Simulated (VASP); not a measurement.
# Sb (R-3m) in VASP: single point with PBEsol

Aim: the single point of Sb with PBEsol.

Everything below comes from runs of VASP 6.6.1. Logs are shortened: lines on timing, memory, paths and dates and some standing lists are left out, and cuts for length are marked.

### 1 The cell of the first run

It takes space group R-3m (No. 166, trigonal). The conventional cell has a = 4.279 Å, b = 4.279 Å, c = 11.198 Å, α = 90.00°, β = 90.00°, γ = 120.00°. Within 3.8 Å of Sb (site symmetry 3m) lie 6 Sb at 2.91 to 3.30 Å.

### 2 Single point, PBEsol

INCAR reads:

```
SYSTEM = Sb
PREC = Accurate
ENCUT = 500
EDIFF = 1E-6
ISMEAR = -1
SIGMA = 0.05
LREAL = .FALSE.
LASPH = .TRUE.
NELM = 120
ALGO = Normal
ISIF = 2
LWAVE = .FALSE.
LCHARG = .TRUE.
GGA = PS
LELF = .TRUE.
LVHAR = .TRUE.
NBANDS = 12
GGA_COMPAT = .FALSE.
```

KPOINTS reads:

```
regular mesh
0
G
  9 9 9
  0 0 0
```

POSCAR reads:

```
Sb
1.0
    2.1397418463      1.2353805309      3.7327777635
   -2.1397418463      1.2353805309      3.7327777635
    0.0000000000     -2.4707610619      3.7327777635
Sb
2
Direct
    0.2356850989      0.2356850989      0.2356850989
    0.7643149011      0.7643149011      0.7643149011
```

Potentials or basis: VASP PAW PBE potentials, release 64 (Sb).

Started as:

```bash
cat potpaw_PBE.64/Sb/POTCAR > POTCAR
mpirun -np 1 vasp_std > vasp.out
```

OUTCAR:

```text
SYSTEM = Sb
   PREC = Accurate
   ENCUT = 500
   EDIFF = 1E-6
   ISMEAR = -1
   LREAL = .FALSE.
   LASPH = .TRUE.
   NELM = 120
   ISIF = 2
   GGA = PS

 ion  position               nearest neighbor table
   1  0.236  0.236  0.236-   2 2.91   2 2.91   2 2.91   2 3.30   2 3.30   2 3.30
   2  0.764  0.764  0.764-   1 2.91   1 2.91   1 2.91   1 3.30   1 3.30   1 3.30

  LATTYP: Found a trigonal (rhomboedric) cell.
 ALAT       =     4.4764148665
 COS(alpha) =     0.5430253624

  Lattice vectors:

 A1 = (   2.1397418463,   1.2353805309,   3.7327777635)
 A2 = (  -2.1397418463,   1.2353805309,   3.7327777635)
 A3 = (   0.0000000000,  -2.4707610619,   3.7327777635)

Analysis of symmetry for initial positions (statically):
=====================================================================
 Subroutine PRICEL returns:
 Original cell was already a primitive cell.

 Routine SETGRP: Setting up the symmetry group for a
 trigonal (rhombohedral) supercell.

 Subroutine GETGRP returns: Found 12 space group operations
 (whereof 12 operations were pure point group operations)
 out of a pool of 12 trial point group operations.

The static configuration has the point symmetry D_3d.

Analysis of symmetry for dynamics (positions and initial velocities):
=====================================================================
 Subroutine PRICEL returns:
 Original cell was already a primitive cell.

 Routine SETGRP: Setting up the symmetry group for a
 trigonal (rhombohedral) supercell.

 Subroutine GETGRP returns: Found 12 space group operations
 (whereof 12 operations were pure point group operations)
 out of a pool of 12 trial point group operations.

The dynamic configuration has the point symmetry D_3d.

 Subroutine INISYM returns: Found 12 space group operations
 (whereof 12 operations are pure point group operations),
 and found     1 'primitive' translations

----------------------------------------------------------------------------------------

                                     Primitive cell

  volume of cell :      59.2032

  direct lattice vectors                    reciprocal lattice vectors
     2.139741846  1.235380531  3.732777764     0.233673048  0.134911197  0.089299003
    -2.139741846  1.235380531  3.732777764    -0.233673048  0.134911197  0.089299003
     0.000000000 -2.470761062  3.732777764     0.000000000 -0.269822395  0.089299003

  length of vectors
     4.476414866  4.476414866  4.476414866     0.284215476  0.284215476  0.284215476

  position of ions in fractional coordinates (direct lattice)
     0.235685099  0.235685099  0.235685099
     0.764314901  0.764314901  0.764314901

  ion indices of the primitive-cell ions
   primitive index   ion index
                 1           1
                 2           2

----------------------------------------------------------------------------------------

 KPOINTS: regular mesh

Automatic generation of k-mesh.
 Grid dimensions read from file:
 generate k-points for:    9    9    9

 Generating k-lattice:

  Cartesian coordinates                     Fractional coordinates (reciprocal lattice)
     0.025963672  0.014990133  0.009922111     0.111111111  0.000000000  0.000000000
    -0.025963672  0.014990133  0.009922111     0.000000000  0.111111111  0.000000000
     0.000000000 -0.029980266  0.009922111     0.000000000  0.000000000  0.111111111

  Length of vectors
     0.031579497  0.031579497  0.031579497

  Shift w.r.t. Gamma in fractional coordinates (k-lattice)
     0.000000000  0.000000000  0.000000000

 Subroutine IBZKPT returns following result:
 ===========================================

 Found     85 irreducible k-points:

 Following reciprocal coordinates:
            Coordinates               Weight
  0.000000  0.000000  0.000000      1.000000
  0.111111 -0.000000  0.000000      6.000000
  0.222222  0.000000  0.000000      6.000000
  0.333333 -0.000000 -0.000000      6.000000
  0.444444  0.000000  0.000000      6.000000
  0.111111  0.111111  0.000000      6.000000
[... 16 lines left out ...]
 -0.333333  0.333333  0.000000      6.000000
  0.444444  0.444444  0.000000      6.000000
 [... further k-points ...]
   k-points           NKPTS =     85   k-points in BZ     NKDIM =     85   number of bands    NBANDS=     12
   number of dos      NEDOS =    301   number of ions     NIONS =      2
   total plane-waves  NPLWV =  46656
   dimension x,y,z NGX =    36 NGY =   36 NGZ =   36
   dimension x,y,z NGXF=    72 NGYF=   72 NGZF=   72
   ions per type =               2
   NGX,Y,Z   is equivalent  to a cutoff of  13.37, 13.37, 13.37 a.u.
   NGXF,Y,Z  is equivalent  to a cutoff of  26.74, 26.74, 26.74 a.u.
 SYSTEM =  Sb
   PREC   = accura    normal or accurate (medium, high low for compatibility)
   ISTART =      0    job   : 0-new  1-cont  2-samecut
   ICHARG =      2    charge: 1-file 2-atom 10-const
   ISPIN  =      1    spin polarized calculation?
   LNONCOLLINEAR =      F non collinear calculations
   LSORBIT =      F    spin-orbit coupling
   LASPH  =      T    aspherical Exc in radial PAW
   ENCUT  =  500.0 eV  36.75 Ry    6.06 a.u.   8.16  8.16  8.16*2*pi/ulx,y,z
   NELM   =    120;   NELMIN=  2; NELMDL= -5     # of ELM steps
   EDIFF  = 0.1E-05   stopping-criterion for ELM
   LREAL  =      F    real-space projection
   EDIFFG = 0.1E-04   stopping-criterion for IOM
   NSW    =      0    number of steps for IOM
   IBRION =     -1    ionic relax: 0-MD 1-quasi-New 2-CG
   NFREE  =      0    steps in history (QN), initial steepest desc. (CG)
   ISIF   =      2    stress and relaxation
   ISYM   =      2    0-nonsym 1-usesym 2-fastsym
   POTIM  = 0.5000    time-step for ionic-motion
   TEBEG  =    0.0;   TEEND  =   0.0 temperature during run
   PSTRESS=    0.0 pullay stress
   NELECT =      10.0000    total number of electrons
   NUPDOWN=      -1.0000    fix difference up-down
   EMIN   =  10.00;   EMAX   =-10.00  energy-range for DOS
   EFERMI =   0.00;   METHOD = LEGACY
   ISMEAR =    -1;   SIGMA  =   0.05  broadening in eV -4-tet -1-fermi 0-gaus
   EFERMI_NEDOS =   21; number of points for ismear=-14 and -15
   IALGO  =     38    algorithm
   IMIX   =      4    mixing-type and parameters
     AMIX     =   0.40;   BMIX     =  1.00
     AMIX_MAG =   1.60;   BMIX_MAG =  1.00
  volume/ion in A,a.u.               =      29.60       199.76
  Fermi-wavevector in a.u.,A,eV,Ry     =   0.904954  1.710114 11.142370  0.818941
  Thomas-Fermi vector in A             =   2.028463
   LORBIT       =      0    0 simple, 1 ext, 2 COOP (PROOUT), +10 PAW based schemes
   GGA     = PS    functional components
   LHFCALC =     F    Hartree Fock is set to
   AEXX    =    0.0000 exact exchange contribution
   IVDW    =     0    specifies the selected vdW correction
   LEPSILON=     F    determine dielectric tensor
   LRPA    =     F    only Hartree local field effects (RPA)
 non-spin polarized calculation
  energy-cutoff  :      500.00
  volume of cell :       59.20
 maximum number of plane-waves:      1514
 NGX is ok and might be reduce to    36

 number of electron      10.0000000 magnetization

 Free energy of the ion-electron system (eV)
  ---------------------------------------------------
  ext. energy  EPLUGINS =         0.00000000
  ---------------------------------------------------
  free energy    TOTEN  =        -9.11876360 eV

  energy without entropy =       -9.11608040  energy(sigma->0) =       -9.11742200

 E-fermi :   7.3602     XC(G=0):  -9.7578

 val. band max:        7.3396648244   @ k =   0.4444   0.0000   0.0000
 cond. band min:       7.3827439679   @ k =   0.3333   0.2222   0.2222
 fundamental gap:      0.0430791435
 Fermi energy:         7.3602116194

 k-point     1 :       0.0000    0.0000    0.0000
  band No.  band energies     occupation
      1      -5.4704      2.00000
      2       2.6558      2.00000
      3       5.2029      2.00000
      4       5.6088      2.00000
      5       5.6088      2.00000
      6       9.6436      0.00000
      7      10.1587      0.00000
      8      10.1587      0.00000
      9      12.3816      0.00000
     10      12.3816      0.00000
     11      12.4141      0.00000
     12      13.8462      0.00000

 k-point     2 :       0.1111   -0.0000    0.0000
  band No.  band energies     occupation
      1      -5.3310      2.00000
      2       2.0321      2.00000
      3       5.2637      2.00000
      4       5.5826      2.00000
      5       5.8384      2.00000
      6       9.5214      0.00000
      7       9.7598      0.00000
      8       9.7818      0.00000
      9      11.9018      0.00000
     10      12.2413      0.00000
     11      12.4801      0.00000
     12      14.8304      0.00000

 k-point     3 :       0.2222    0.0000    0.0000
  band No.  band energies     occupation
      1      -4.9156      2.00000
      2       0.7354      2.00000
      3       5.3109      2.00000
      4       5.5379      2.00000
      5       6.2448      2.00000
      6       8.8824      0.00000
      7       8.9128      0.00000
      8       8.9696      0.00000
      9      12.0655      0.00000
     10      12.6254      0.00000
     11      13.1611      0.00000
     12      16.7032      0.00000
[... 286 lines left out ...]
 k-point    23 :      -0.3333    0.3333    0.0000
  band No.  band energies     occupation
      1      -2.3435      2.00000
      2      -2.1535      2.00000
      3       2.1975      2.00000
      4       4.4518      2.00000
      5       4.7741      2.00000
      6       9.5144      0.00000
      7       9.9270      0.00000
      8      12.5340      0.00000
      9      12.9492      0.00000
     10      13.8590      0.00000
     11      15.1403      0.00000
     12      17.4444      0.00000

 k-point    24 :       0.4444    0.4444    0.0000
  band No.  band energies     occupation
      1      -3.1781      2.00000
      2      -0.4756      2.00000
      3       1.9305      2.00000
      4       3.5371      2.00000
      5       3.7182      2.00000
      6       8.9228      0.00000
      7      12.3087      0.00000
      8      12.7839      0.00000
      9      13.9862      0.00000
     10      16.0150      0.00000
     11      17.1382      0.00000
     12      18.2792      0.00000

 [... further k-points ...]

------------------------ aborting loop because EDIFF is reached ----------------------------------------

  FORCE on cell =-STRESS in cart. coord.  units (eV):
  Direction    XX          YY          ZZ          XY          YZ          ZX
  --------------------------------------------------------------------------------------
  -------------------------------------------------------------------------------------
  Total        0.3950920      0.3950920      0.0570210      0.0000000     -0.0000000      0.0000000
  in kB       10.6921079     10.6921079      1.5431199      0.0000000     -0.0000000      0.0000000
  external PRESSURE =       7.6424452 kB  Pullay stress =       0.0000000 kB

 VOLUME and BASIS-vectors are now :
 -----------------------------------------------------------------------------
  energy-cutoff  :      500.00
  volume of cell :       59.20
      direct lattice vectors                 reciprocal lattice vectors
     2.139741846  1.235380531  3.732777764     0.233673048  0.134911197  0.089299003
    -2.139741846  1.235380531  3.732777764    -0.233673048  0.134911197  0.089299003
     0.000000000 -2.470761062  3.732777764     0.000000000 -0.269822395  0.089299003

 POSITION                                       TOTAL-FORCE (eV/Angst)
 -----------------------------------------------------------------------------------
      0.00000     -0.00000      2.63928         0.000000     -0.000000      0.048682
      0.00000     -0.00000      8.55905         0.000000      0.000000     -0.048682
 -----------------------------------------------------------------------------------
    total drift:                                0.000000     -0.000000      0.000000

  FREE ENERGIE OF THE ION-ELECTRON SYSTEM (eV)
  ---------------------------------------------------
  free  energy   TOTEN  =        -9.1187635969 eV

  energy  without entropy=       -9.1160804032  energy(sigma->0) =       -9.11742200
```

Wall time 51 s (1 thread of Intel Xeon 8481C, shared host); peak memory 0.22 GiB.

Results:

```
Free energy            : -9.1188 eV
Pressure               : 0.8 GPa
Largest force          : 0.049 eV/Å
Band gap on the k mesh : zero (bands 5 and 6 overlap by 0.04 eV)
```

Forces in eV/Å, atoms in the order of the input:
```
Sb   0.000  0.000  0.049
Sb   0.000  0.000 -0.049
```

Caveat: the PAW data sets were made with another functional, which shifts forces and pressure a little; spin-orbit coupling is left out, which moves the levels of the heavy elements.

The gap in the log of VASP goes by the Fermi energy; the results here count the filled bands.